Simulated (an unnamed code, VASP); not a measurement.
# YAlC4N4 in VASP and in the unnamed code

```
Y Al C N
1.0
     3.68091   -3.88293    0.00000
     3.68091    3.88293    0.00000
     0.00000    0.00000    7.65020
Y Al C N
1 1 4 4
Direct
  0.50000 0.50000 0.50000
  0.00000 0.00000 0.00000
  0.17958 0.82042 0.81619
  0.82042 0.17958 0.18381
  0.17958 0.82042 0.18381
  0.82042 0.17958 0.81619
  0.28542 0.71458 0.70490
  0.71458 0.28542 0.29510
  0.28542 0.71458 0.29510
  0.71458 0.28542 0.70490
```

Alike in both runs: functional PBE; k mesh 4 × 4 × 4; occupations gaussian, width 0.1 eV; no spin polarisation.

The unnamed code relaxed the structure, and its values are those at the end. VASP's run is a single point on that final structure, the one shown.

|  | VASP | unnamed code |
| --- | --- | --- |
| version | VASP 6.6.1 | unnamed code |
| potentials or method | VASP PAW PBE potentials, release 64 (Y_sv, Al, C, N) | scalar-relativistic, plane waves, PAW |
| plane-wave cutoff (eV) | 520 | 420 |
| valence electrons in the cell | 50 | 50 |

The unnamed code gave:

```
gap on the k mesh at the Fermi level (eV) : none
pressure (GPa)                            : 0.0
rms of the force components (eV/Å)        : 0.006
```

Question: Which values does VASP return?

Answer: gap on the k mesh at the Fermi level (eV): none; pressure (GPa): 0.3; rms of the force components (eV/Å): 0.177.

A gap of «none» marks a metal or a gap that the smearing closes. One of these differences is far larger than is usual between the two programs; its cause wasn't traced.

Noted on VASP's run: the standard files for N, O and F lose accuracy on very short bonds.

Run times:

|  | VASP | unnamed code |
| --- | --- | --- |
| wall time | not given | 37 s |
| run on | 1 core | 1 thread |
| processor | virtual AMD Turin | Intel Xeon 6975P-C (Granite Rapids) |
| launch command | `mpirun -np 1 vasp_std > vasp.out` | `dft run input.yaml --threads 1 --pin off --max-ram 2560MiB --backend cpu --events-out ev --progress --plain --runs-dir out` |

Each run was timed once on a shared host, so it is rough. The unnamed code's time covers its whole relaxation, of 8 steps. The unnamed code was a development build.
